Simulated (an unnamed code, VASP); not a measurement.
**Two plane-wave programs on MgO2**

File POSCAR:

```
MgO2
1.0
    1.6288324313      0.9404068427      3.5463885580
   -1.6288324313      0.9404068427      3.5463885580
    0.0000000000     -1.8808136853      3.5463885580
Mg O
1 2
Direct
    0.0000000000      0.0000000000      0.0000000000
    0.4287860000      0.4287860000      0.4287860000
    0.5712140000      0.5712140000      0.5712140000
```

File INCAR.step1:

```
PREC     = Accurate       # precision mode
ENCUT    = 920            # plane-wave cutoff, eV
ISMEAR   = 0              # smearing method
SIGMA    = 0.05           # smearing width, eV
LREAL    = F              # projectors in reciprocal space
LASPH    = T              # aspherical terms in the spheres
NELM     = 120            # most SCF steps
NBANDS   = 18             # bands
GGA      = PE             # functional
ALGO     = Normal         # electronic algorithm
EDIFF    = 1E-5           # SCF threshold, eV
LWAVE    = T              # write WAVECAR
LCHARG   = F              # write CHGCAR
GGA_COMPAT= F
```

INCAR.step2

```
PREC     = Accurate       # precision mode
ENCUT    = 920            # plane-wave cutoff, eV
EDIFF    = 1E-6           # SCF threshold, eV
ISMEAR   = 0              # smearing method
SIGMA    = 0.05           # smearing width, eV
LREAL    = F              # projectors in reciprocal space
LASPH    = T              # aspherical terms in the spheres
NELM     = 120            # most SCF steps
ALGO     = Normal         # electronic algorithm
ISIF     = 2              # what is computed and relaxed
LWAVE    = F              # write WAVECAR
LCHARG   = F              # write CHGCAR
METAGGA  = R2SCAN         # meta-GGA
LMIXTAU  = T            
NBANDS   = 18             # bands
ISTART   = 1            
GGA_COMPAT= F
```

The input KPOINTS:

```
Automatic mesh
0
Gamma
  12 12 12
```

Input for the unnamed code:

```yaml
crystal:
  lattice:
    - [1.6288324313, 0.9404068427, 3.546388558]
    - [-1.6288324313, 0.9404068427, 3.546388558]
    - [0.0, -1.8808136853, 3.546388558]
  atoms:
    - { symbol: Mg, position: [0.0, 0.0, 0.0] }
    - { symbol: O, position: [0.428786, 0.428786, 0.428786] }
    - { symbol: O, position: [0.571214, 0.571214, 0.571214] }
basis:
  ecutwfc: 500
kpoints:
  mp_grid: { grid: [12, 12, 12] }
hamiltonian:
  xc: r2scan
scf:
  occupations: { method: gaussian, width: 0.05 }
output:
  forces: true
  stress: true
  eigenvalues: true
```

Change from the starting cell: strain +0.015 along x and y, +0.015 along z, atoms carried along.

Alike in both runs: task single point; functional r2SCAN; k mesh 12 × 12 × 12; occupations gaussian, width 0.05 eV; no spin polarisation.

|  | VASP | unnamed code |
| --- | --- | --- |
| version | VASP 6.6.1 | unnamed code |
| potentials or method | VASP PAW PBE potentials, release 64 (Mg_sv, O) | scalar-relativistic, plane waves, PAW |
| plane-wave cutoff (eV) | 920 | 500 |
| valence electrons in the cell | 22 | 22 |

The unnamed code gave:

```
gap on the k mesh at the Fermi level (eV)                     : 2.68
least direct gap on the mesh (eV)                             : 2.68
pressure (GPa)                                                : -10.4
traceless stress, the component that is largest in VASP (GPa) : -3.28
rms of the force components (eV/Å)                            : 0.191
```

Question: Estimate VASP's values.

Answer: gap on the k mesh at the Fermi level (eV): 2.66; least direct gap on the mesh (eV): 2.66; pressure (GPa): -9.8; traceless stress, the component that is largest in VASP (GPa): -2.36; rms of the force components (eV/Å): 0.116.

VASP's potentials were made for PBE, not for r2SCAN. Atom by atom the forces differ by 0.075 eV/Å (rms over components). With one functional, cell and mesh, what is left measures potentials, basis and numerics.

How long it took:

|  | unnamed code | VASP |
| --- | --- | --- |
| wall time | 5.6 s | not given |
| run on | 1 thread | 1 core |
| processor | Intel Xeon 6975P-C (Granite Rapids) | Intel Xeon 6975P-C (Granite Rapids) |
| launch command | `dft run input.yaml --threads 1 --pin off --max-ram 2560MiB --backend cpu --events-out ev --progress --plain --runs-dir out` | `mpirun -np 1 vasp_std > vasp.out` |

Each time is that of a single run on a host shared with other jobs, which can slow it. A run may also have computed things that aren't shown. The unnamed code was a development build. These times show the scale of the cost.
